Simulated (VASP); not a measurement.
Set up this calculation in VASP 6.6.1, as the native input.

```yaml
Task: single point
Functional: PBE
Dispersion: D3(BJ)
Potentials_or_basis: VASP PAW PBE potentials, release 64 (Al, Sc_sv)
Cutoff: 500 eV
k_mesh: 10 × 10 × 10
Occupations: gaussian, width 0.1 eV
Spin: no spin polarisation
Dipole_correction: no
Further_INCAR_settings: ALGO = Normal; EDIFF = 1e-06; NBANDS = 18
```

The structure of ScAl3 lies in POSCAR:

```
ScAl3
1.0
    4.0486313775      0.0000000000      0.0000000000
    0.0000000000      4.0486313775      0.0000000000
    0.0000000000      0.0000000000      4.0486313775
Al Sc
3 1
Direct
    0.0000000000      0.5000000000      0.5000000000
    0.5000000000      0.0000000000      0.5000000000
    0.5000000000      0.5000000000      0.0000000000
    0.0000000000      0.0000000000      0.0000000000
```

The input as run:

INCAR

```
SYSTEM = ScAl3
PREC     = Accurate       ! precision mode
ENCUT    = 500            ! plane-wave cutoff, eV
EDIFF    = 1E-6           ! SCF threshold, eV
ISMEAR   = 0              ! smearing method
SIGMA    = 0.1            ! smearing width, eV
LREAL    = .False.        ! projectors in reciprocal space
LASPH    = .True.         ! aspherical terms in the spheres
NELM     = 120            ! most SCF steps
ALGO     = Normal         ! electronic algorithm
ISIF     = 2              ! what is computed and relaxed
LWAVE    = .False.        ! write WAVECAR
LCHARG   = .False.        ! write CHGCAR
GGA      = PE             ! functional
IVDW     = 12             ! dispersion correction
NBANDS   = 18             ! bands
GGA_COMPAT= .False.
```

KPOINTS

```
regular mesh
0
Gamma
  10 10 10
  0 0 0
```

Potentials or basis: VASP PAW PBE potentials, release 64 (Al, Sc_sv).

Command:

```bash
$ cat potpaw_PBE.64/Al/POTCAR potpaw_PBE.64/Sc_sv/POTCAR > POTCAR
$ mpirun -np 1 vasp_std > vasp.out
```

It gave:

- Pressure: 0.0 GPa
- Band gap on the k mesh: zero (bands 10 and 11 overlap by 4.02 eV)
- Dispersion energy per atom: -0.391 eV

Run time: 65 s on 1 thread of Intel Xeon 8481C (shared host), peak memory 0.21 GiB.
